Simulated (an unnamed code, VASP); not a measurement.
## One calculation of TiB2, two programs

INCAR

```
SYSTEM = TiB2
ALGO = Normal
EDIFF = 1E-6
ENCUT = 500
GGA = PE
GGA_COMPAT = .False.
ISIF = 2
ISMEAR = -1
LASPH = .True.
LCHARG = .False.
LREAL = .False.
LWAVE = .False.
NBANDS = 16
NELM = 120
PREC = Accurate
SIGMA = 0.08
```

KPOINTS

```
k-points
0
Gamma
  11 11 9
  0 0 0
```

File POSCAR:

```
TiB2
1.0
    2.9208371006      0.0000000000      0.0000000000
   -1.4604185502      2.5295191294      0.0000000000
    0.0000000000      0.0000000000      3.0576460064
Ti B
1 2
Direct
    0.0000000000      0.0000000000      0.0000000000
    0.3333333333      0.6666666667      0.5000000000
    0.6666666667      0.3333333333      0.5000000000
```

Input for the unnamed code:

```yaml
crystal:
  lattice:
    - [2.9208371006, 0.0, 0.0]
    - [-1.4604185502, 2.5295191294, 0.0]
    - [0.0, 0.0, 3.0576460064]
  atoms:
    - { symbol: Ti, position: [0.0, 0.0, 0.0] }
    - { symbol: B, position: [0.3333333333, 0.6666666667, 0.5] }
    - { symbol: B, position: [0.6666666667, 0.3333333333, 0.5] }
kpoints:
  mp_grid: { grid: [11, 11, 9] }
scf:
  occupations: { method: fermi_dirac, width: 0.08 }
hamiltonian:
  xc: pbe
  pseudopotentials: { kind: nc }
output:
  forces: true
  stress: true
  eigenvalues: true
```

Change from the starting cell: volume scaled by 0.88, norm-conserving files.

Alike in both runs: task single point; functional PBE; k mesh 11 × 11 × 9; occupations fermi-dirac, width 0.08 eV; no spin polarisation.

|  | VASP | unnamed code |
| --- | --- | --- |
| version | VASP 6.6.1 | unnamed code |
| potentials or method | VASP PAW PBE potentials, release 64 (Ti_sv, B) | scalar-relativistic |
| plane-wave cutoff (eV) | 500 | 1155 |
| valence electrons in the cell | 18 | 18 |

|  | VASP | unnamed code | unnamed code less VASP |
| --- | --- | --- | --- |
| pressure (GPa) | 41.2 | 41.0 | -0.28 |
| traceless stress, the component that is largest in VASP (GPa) | -0.08 | 0.06 | +0.139 |

Both programs put the cell under a high pressure, so it lies far from rest at this level. The functional is the same, so the differences come from potentials, cutoffs and numerics.

Cost of the runs:

- unnamed code: 7.6 s of wall time on 1 thread of an Arm Neoverse V1, started by `dft run input.yaml --threads 1 --pin off --max-ram 3072MiB --backend cpu --events-out ev --progress --plain --runs-dir out`.

Each time is that of a single run on a shared host, so it is rough. A time includes anything else that the run computed. The unnamed code was a development build.
